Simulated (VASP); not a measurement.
# InP (F-43m) in VASP: single point with PBE

Aim: the single point of InP with PBE.

Everything below comes from runs of VASP 6.6.1. Logs are shortened: lines on timing, memory, paths and dates and some standing lists are left out, and cuts for length are marked.

### Step 1. The cell of the first run

The structure is cubic, space group F-43m (No. 216). The conventional cell has a = 5.908 Å, b = 5.908 Å, c = 5.908 Å, α = 90.00°, β = 90.00°, γ = 90.00°. Within 3.4 Å of In (site symmetry -43m) lie 4 P at 2.56 Å. P (site symmetry -43m) has 4 In at 2.56 Å within 3.4 Å.

### Step 2. Single point, PBE

INCAR

```
PREC = Accurate
ENCUT = 500
EDIFF = 1E-6
ISMEAR = -1
SIGMA = 0.01
LREAL = F
LASPH = T
NELM = 120
ALGO = Normal
ISIF = 2
LWAVE = F
LCHARG = F
GGA = PE
NBANDS = 16
GGA_COMPAT = F
```

KPOINTS

```
regular mesh
0
Gamma
  8 8 8
```

POSCAR

```
InP
1.0
    0.0000000000      2.9541317352      2.9541317352
    2.9541317352      0.0000000000      2.9541317352
    2.9541317352      2.9541317352      0.0000000000
In P
1 1
Direct
    0.0000000000      0.0000000000      0.0000000000
    0.7500000000      0.7500000000      0.7500000000
```

Potentials or basis: VASP PAW PBE potentials, release 64 (In_d, P).

On the command line:

```bash
$ cat potpaw_PBE.64/In_d/POTCAR potpaw_PBE.64/P/POTCAR > POTCAR
$ mpirun -np 1 vasp_std > vasp.out
```

OUTCAR:

```text
PREC = Accurate
   ENCUT = 500
   EDIFF = 1E-6
   ISMEAR = -1
   LREAL = F
   LASPH = T
   NELM = 120
   ISIF = 2
   GGA = PE

 ion  position               nearest neighbor table
   1  0.000  0.000  0.000-   2 2.56   2 2.56   2 2.56   2 2.56
   2  0.750  0.750  0.750-   1 2.56   1 2.56   1 2.56   1 2.56

  LATTYP: Found a face centered cubic cell.
 ALAT       =     5.9082634704

  Lattice vectors:

 A1 = (   0.0000000000,   2.9541317352,   2.9541317352)
 A2 = (   2.9541317352,   0.0000000000,   2.9541317352)
 A3 = (   2.9541317352,   2.9541317352,   0.0000000000)

Analysis of symmetry for initial positions (statically):
=====================================================================
 Subroutine PRICEL returns:
 Original cell was already a primitive cell.

 Routine SETGRP: Setting up the symmetry group for a
 face centered cubic supercell.

 Subroutine GETGRP returns: Found 24 space group operations
 (whereof 24 operations were pure point group operations)
 out of a pool of 48 trial point group operations.

The static configuration has the point symmetry T_d .

Analysis of symmetry for dynamics (positions and initial velocities):
=====================================================================
 Subroutine PRICEL returns:
 Original cell was already a primitive cell.

 Routine SETGRP: Setting up the symmetry group for a
 face centered cubic supercell.

 Subroutine GETGRP returns: Found 24 space group operations
 (whereof 24 operations were pure point group operations)
 out of a pool of 48 trial point group operations.

The dynamic configuration has the point symmetry T_d .

 Subroutine INISYM returns: Found 24 space group operations
 (whereof 24 operations are pure point group operations),
 and found     1 'primitive' translations

----------------------------------------------------------------------------------------

                                     Primitive cell

  volume of cell :      51.5608

  direct lattice vectors                    reciprocal lattice vectors
     0.000000000  2.954131735  2.954131735    -0.169254470  0.169254470  0.169254470
     2.954131735  0.000000000  2.954131735     0.169254470 -0.169254470  0.169254470
     2.954131735  2.954131735  0.000000000     0.169254470  0.169254470 -0.169254470

  length of vectors
     4.177773165  4.177773165  4.177773165     0.293157341  0.293157341  0.293157341

  position of ions in fractional coordinates (direct lattice)
     0.000000000  0.000000000  0.000000000
     0.750000000  0.750000000  0.750000000

  ion indices of the primitive-cell ions
   primitive index   ion index
                 1           1
                 2           2

----------------------------------------------------------------------------------------

 KPOINTS: regular mesh

Automatic generation of k-mesh.
 Grid dimensions read from file:
 generate k-points for:    8    8    8

 Generating k-lattice:

  Cartesian coordinates                     Fractional coordinates (reciprocal lattice)
    -0.021156809  0.021156809  0.021156809     0.125000000  0.000000000  0.000000000
     0.021156809 -0.021156809  0.021156809     0.000000000  0.125000000  0.000000000
     0.021156809  0.021156809 -0.021156809     0.000000000  0.000000000  0.125000000

  Length of vectors
     0.036644668  0.036644668  0.036644668

  Shift w.r.t. Gamma in fractional coordinates (k-lattice)
     0.000000000  0.000000000  0.000000000

 Subroutine IBZKPT returns following result:
 ===========================================

 Found     29 irreducible k-points:

 Following reciprocal coordinates:
            Coordinates               Weight
  0.000000  0.000000  0.000000      1.000000
  0.125000  0.000000  0.000000      8.000000
  0.250000  0.000000  0.000000      8.000000
  0.375000  0.000000  0.000000      8.000000
  0.500000  0.000000  0.000000      4.000000
  0.125000  0.125000  0.000000      6.000000
[... 16 lines left out ...]
  0.500000  0.250000  0.125000     48.000000
 -0.375000  0.250000  0.125000     24.000000
 [... further k-points ...]
   k-points           NKPTS =     29   k-points in BZ     NKDIM =     29   number of bands    NBANDS=     16
   number of dos      NEDOS =    301   number of ions     NIONS =      2
   total plane-waves  NPLWV =  27000
   dimension x,y,z NGX =    30 NGY =   30 NGZ =   30
   dimension x,y,z NGXF=    60 NGYF=   60 NGZF=   60
   ions per type =               1   1
   NGX,Y,Z   is equivalent  to a cutoff of  11.94, 11.94, 11.94 a.u.
   NGXF,Y,Z  is equivalent  to a cutoff of  23.88, 23.88, 23.88 a.u.
 SYSTEM =  unknown system
   PREC   = accura    normal or accurate (medium, high low for compatibility)
   ISTART =      0    job   : 0-new  1-cont  2-samecut
   ICHARG =      2    charge: 1-file 2-atom 10-const
   ISPIN  =      1    spin polarized calculation?
   LNONCOLLINEAR =      F non collinear calculations
   LSORBIT =      F    spin-orbit coupling
   LASPH  =      T    aspherical Exc in radial PAW
   ENCUT  =  500.0 eV  36.75 Ry    6.06 a.u.   7.62  7.62  7.62*2*pi/ulx,y,z
   NELM   =    120;   NELMIN=  2; NELMDL= -5     # of ELM steps
   EDIFF  = 0.1E-05   stopping-criterion for ELM
   LREAL  =      F    real-space projection
   EDIFFG = 0.1E-04   stopping-criterion for IOM
   NSW    =      0    number of steps for IOM
   IBRION =     -1    ionic relax: 0-MD 1-quasi-New 2-CG
   NFREE  =      0    steps in history (QN), initial steepest desc. (CG)
   ISIF   =      2    stress and relaxation
   ISYM   =      2    0-nonsym 1-usesym 2-fastsym
   POTIM  = 0.5000    time-step for ionic-motion
   TEBEG  =    0.0;   TEEND  =   0.0 temperature during run
   PSTRESS=    0.0 pullay stress
   NELECT =      18.0000    total number of electrons
   NUPDOWN=      -1.0000    fix difference up-down
   EMIN   =  10.00;   EMAX   =-10.00  energy-range for DOS
   EFERMI =   0.00;   METHOD = LEGACY
   ISMEAR =    -1;   SIGMA  =   0.01  broadening in eV -4-tet -1-fermi 0-gaus
   EFERMI_NEDOS =   21; number of points for ismear=-14 and -15
   IALGO  =     38    algorithm
   IMIX   =      4    mixing-type and parameters
     AMIX     =   0.40;   BMIX     =  1.00
     AMIX_MAG =   1.60;   BMIX_MAG =  1.00
  volume/ion in A,a.u.               =      25.78       173.97
  Fermi-wavevector in a.u.,A,eV,Ry     =   1.152725  2.178335 18.079089  1.328776
  Thomas-Fermi vector in A             =   2.289374
   LORBIT       =      0    0 simple, 1 ext, 2 COOP (PROOUT), +10 PAW based schemes
   GGA     = PE    functional components
   LHFCALC =     F    Hartree Fock is set to
   AEXX    =    0.0000 exact exchange contribution
   IVDW    =     0    specifies the selected vdW correction
   LEPSILON=     F    determine dielectric tensor
   LRPA    =     F    only Hartree local field effects (RPA)
 non-spin polarized calculation
  energy-cutoff  :      500.00
  volume of cell :       51.56
 maximum number of plane-waves:      1363
   NGX = 15   NGY = 15   NGZ = 15

 number of electron      17.9999996 magnetization

 Free energy of the ion-electron system (eV)
  ---------------------------------------------------
  ext. energy  EPLUGINS =         0.00000000
  ---------------------------------------------------
  free energy    TOTEN  =        -8.39960023 eV

  energy without entropy =       -8.39960023  energy(sigma->0) =       -8.39960023

 E-fermi :   5.1606     XC(G=0):  -9.1766

 val. band max:        4.9286666293   @ k =   0.0000   0.0000   0.0000
 cond. band min:       5.5091058742   @ k =   0.0000   0.0000   0.0000
 fundamental gap:      0.5804392449
 Fermi energy:         5.1605782692

 k-point     1 :       0.0000    0.0000    0.0000
  band No.  band energies     occupation
      1      -9.2115      2.00000
      2      -9.2115      2.00000
      3      -9.2115      2.00000
      4      -9.0711      2.00000
      5      -9.0711      2.00000
      6      -6.4262      2.00000
[... 8 lines left out ...]
     15      14.3396      0.00000
     16      14.3396      0.00000

 k-point     2 :       0.1250    0.0000    0.0000
  band No.  band energies     occupation
      1      -9.2284      2.00000
      2      -9.2045      2.00000
      3      -9.2045      2.00000
      4      -9.0710      2.00000
      5      -9.0710      2.00000
      6      -6.2546      2.00000
[... 8 lines left out ...]
     15      13.7167      0.00000
     16      14.1730      0.00000

 k-point     3 :       0.2500    0.0000    0.0000
  band No.  band energies     occupation
      1      -9.2676      2.00000
      2      -9.1899      2.00000
      3      -9.1899      2.00000
      4      -9.0686      2.00000
      5      -9.0686      2.00000
      6      -5.7758      2.00000
[... 8 lines left out ...]
     15      13.4956      0.00000
     16      14.0180      0.00000

 k-point     4 :       0.3750    0.0000    0.0000
  band No.  band energies     occupation
      1      -9.3046      2.00000
      2      -9.1789      2.00000
      3      -9.1789      2.00000
      4      -9.0624      2.00000
      5      -9.0624      2.00000
      6      -5.1390      2.00000
[... 8 lines left out ...]
     15      14.4027      0.00000
     16      14.4027      0.00000

 k-point     5 :       0.5000    0.0000    0.0000
  band No.  band energies     occupation
      1      -9.3195      2.00000
      2      -9.1755      2.00000
      3      -9.1755      2.00000
      4      -9.0586      2.00000
      5      -9.0586      2.00000
      6      -4.7804      2.00000
[... 8 lines left out ...]
     15      15.5138      0.00000
     16      15.5138      0.00000

 k-point     6 :       0.1250    0.1250    0.0000
  band No.  band energies     occupation
      1      -9.2412      2.00000
      2      -9.1979      2.00000
      3      -9.1979      2.00000
      4      -9.0766      2.00000
      5      -9.0664      2.00000
      6      -6.1978      2.00000
[... 8 lines left out ...]
     15      14.4821      0.00000
     16      14.5721      0.00000

 k-point     7 :       0.2500    0.1250    0.0000
  band No.  band energies     occupation
      1      -9.2732      2.00000
      2      -9.1853      2.00000
      3      -9.1824      2.00000
      4      -9.0804      2.00000
      5      -9.0617      2.00000
      6      -5.8209      2.00000
[... 8 lines left out ...]
     15      14.3669      0.00000
     16      15.2505      0.00000

 k-point     8 :       0.3750    0.1250    0.0000
  band No.  band energies     occupation
      1      -9.3054      2.00000
      2      -9.1757      2.00000
      3      -9.1698      2.00000
      4      -9.0771      2.00000
      5      -9.0570      2.00000
      6      -5.2223      2.00000
[... 8 lines left out ...]
     15      14.8765      0.00000
     16      14.9549      0.00000

 k-point     9 :       0.5000    0.1250    0.0000
  band No.  band energies     occupation
      1      -9.3231      2.00000
      2      -9.1719      2.00000
      3      -9.1657      2.00000
      4      -9.0682      2.00000
      5      -9.0569      2.00000
      6      -4.7154      2.00000
[... 8 lines left out ...]
     15      15.4668      0.00000
     16      15.5413      0.00000
[... 172 lines left out ...]
 k-point    19 :       0.5000    0.3750    0.0000
  band No.  band energies     occupation
      1      -9.3692      2.00000
      2      -9.1291      2.00000
      3      -9.1226      2.00000
      4      -9.1078      2.00000
      5      -9.0434      2.00000
      6      -4.2830      2.00000
[... 8 lines left out ...]
     15      15.7669      0.00000
     16      16.8033      0.00000

 k-point    20 :      -0.3750    0.3750    0.0000
  band No.  band energies     occupation
      1      -9.3560      2.00000
      2      -9.1439      2.00000
      3      -9.1287      2.00000
      4      -9.0951      2.00000
      5      -9.0523      2.00000
      6      -4.1675      2.00000
[... 8 lines left out ...]
     15      14.7716      0.00000
     16      17.6721      0.00000

 k-point    21 :       0.5000    0.5000    0.0000
  band No.  band energies     occupation
      1      -9.3820      2.00000
      2      -9.1173      2.00000
      3      -9.1153      2.00000
      4      -9.1153      2.00000
      5      -9.0388      2.00000
      6      -4.1538      2.00000
[... 8 lines left out ...]
     15      15.6779      0.00000
     16      16.6680      0.00000

 k-point    22 :       0.3750    0.2500    0.1250
  band No.  band energies     occupation
      1      -9.3029      2.00000
      2      -9.1721      2.00000
      3      -9.1663      2.00000
      4      -9.0848      2.00000
      5      -9.0571      2.00000
      6      -5.3780      2.00000
[... 8 lines left out ...]
     15      15.0531      0.00000
     16      16.4597      0.00000

 k-point    23 :       0.5000    0.2500    0.1250
  band No.  band energies     occupation
      1      -9.3248      2.00000
      2      -9.1672      2.00000
      3      -9.1529      2.00000
      4      -9.0812      2.00000
      5      -9.0568      2.00000
      6      -4.7963      2.00000
[... 8 lines left out ...]
     15      15.6733      0.00000
     16      16.2632      0.00000

 k-point    24 :      -0.3750    0.2500    0.1250
  band No.  band energies     occupation
      1      -9.3328      2.00000
      2      -9.1666      2.00000
      3      -9.1483      2.00000
      4      -9.0758      2.00000
      5      -9.0591      2.00000
      6      -4.4764      2.00000
[... 8 lines left out ...]
     15      15.5722      0.00000
     16      16.1671      0.00000

 [... further k-points ...]

------------------------ aborting loop because EDIFF is reached ----------------------------------------

  FORCE on cell =-STRESS in cart. coord.  units (eV):
  Direction    XX          YY          ZZ          XY          YZ          ZX
  --------------------------------------------------------------------------------------
  -------------------------------------------------------------------------------------
  Total        0.5065616      0.5065616      0.5065616      0.0000000     -0.0000000     -0.0000000
  in kB       15.7406721     15.7406721     15.7406721      0.0000000     -0.0000000     -0.0000000
  external PRESSURE =      15.7406721 kB  Pullay stress =       0.0000000 kB

 VOLUME and BASIS-vectors are now :
 -----------------------------------------------------------------------------
  energy-cutoff  :      500.00
  volume of cell :       51.56
      direct lattice vectors                 reciprocal lattice vectors
     0.000000000  2.954131735  2.954131735    -0.169254470  0.169254470  0.169254470
     2.954131735  0.000000000  2.954131735     0.169254470 -0.169254470  0.169254470
     2.954131735  2.954131735  0.000000000     0.169254470  0.169254470 -0.169254470

 POSITION                                       TOTAL-FORCE (eV/Angst)
 -----------------------------------------------------------------------------------
      0.00000      0.00000      0.00000         0.000000      0.000000      0.000000
      4.43120      4.43120      4.43120        -0.000000     -0.000000     -0.000000
 -----------------------------------------------------------------------------------
    total drift:                               -0.000000     -0.000000      0.000000

  FREE ENERGIE OF THE ION-ELECTRON SYSTEM (eV)
  ---------------------------------------------------
  free  energy   TOTEN  =        -8.3996002337 eV

  energy  without entropy=       -8.3996002337  energy(sigma->0) =       -8.39960023
```

Wall time 18 s (1 thread of Intel Xeon 8481C, shared host); peak memory 0.17 GiB.

What came out:

```yaml
Free_energy: -8.3996 eV
Pressure: 1.6 GPa
Band_gap_on_the_k_mesh: 0.58 eV
```

Caveat: semilocal functionals underestimate gaps, and a narrow one can read as zero; spin-orbit coupling is left out, which moves the levels of the heavy elements.
